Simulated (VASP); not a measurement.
Ta:

```
CELL_PARAMETERS angstrom
0.00000 2.08591 2.08591
2.08591 0.00000 2.08591
2.08591 2.08591 0.00000
ATOMIC_POSITIONS crystal
Ta 0.00000 0.00000 0.00000
```

This isn't the form of Ta at room conditions, which is bcc.

* Program: VASP 6.6.1
* Task: relaxation of cell and atoms
* Functional: r2SCAN
* Potentials or basis: VASP PAW PBE potentials, release 64 (Ta_pv)
* Cutoff: 600 eV
* k mesh: 18 × 18 × 18
* Occupations: gaussian, width 0.1 eV
* Spin: no spin polarisation

At the start: pressure 5.9 GPa; volume 18.15 Å³/atom.

Problem. Where does the relaxation end?

Solution. Over 13 steps the energy falls by 9.4 meV/atom and the volume is 18.67 Å³/atom (+2.8 %); space group Fm-3m (No. 225, to 0.1 Å) before and after.

The path:
```
step  energy change (eV)  largest force (eV/Å)  pressure (GPa)  volume (Å³)
   1              0.0000                0.0000            5.94        18.15
   2              0.0418                0.0000          -11.90        19.98
   3             -0.0094                0.0000           -0.15        18.68
   4             -0.0094                0.0000           -0.07        18.67
   5             -0.0094                0.0000            0.14        18.66
   6             -0.0094                0.0000            0.16        18.66
   7             -0.0094                0.0000            0.09        18.66
   8             -0.0094                0.0000            0.10        18.66
   9             -0.0094                0.0000            0.10        18.66
  10             -0.0094                0.0000            0.10        18.66
  11             -0.0094                0.0000            0.10        18.66
  12             -0.0094                0.0000            0.11        18.67
  13             -0.0094                0.0000            0.03        18.67
```

Final structure:
```cif
data_structure
_symmetry_space_group_name_H-M 'P 1'
_symmetry_Int_Tables_number 1
_cell_length_a 2.9777
_cell_length_b 2.9777
_cell_length_c 2.9777
_cell_angle_alpha 60.000
_cell_angle_beta 60.000
_cell_angle_gamma 60.000
_cell_volume 18.67
loop_
_atom_site_label
_atom_site_type_symbol
_atom_site_fract_x
_atom_site_fract_y
_atom_site_fract_z
_atom_site_occupancy
Ta1 Ta 0.00000 0.00000 0.00000 1
```

Caveat: the PAW data sets were made with another functional, which shifts forces and pressure a little.

The r2SCAN cell relaxation behind this needed 6.7 min (wall time) on one MPI rank of AMD EPYC 9R45 (Zen 5). Command: `mpirun -np 1 vasp_std > vasp.out`. The host was shared with other jobs.
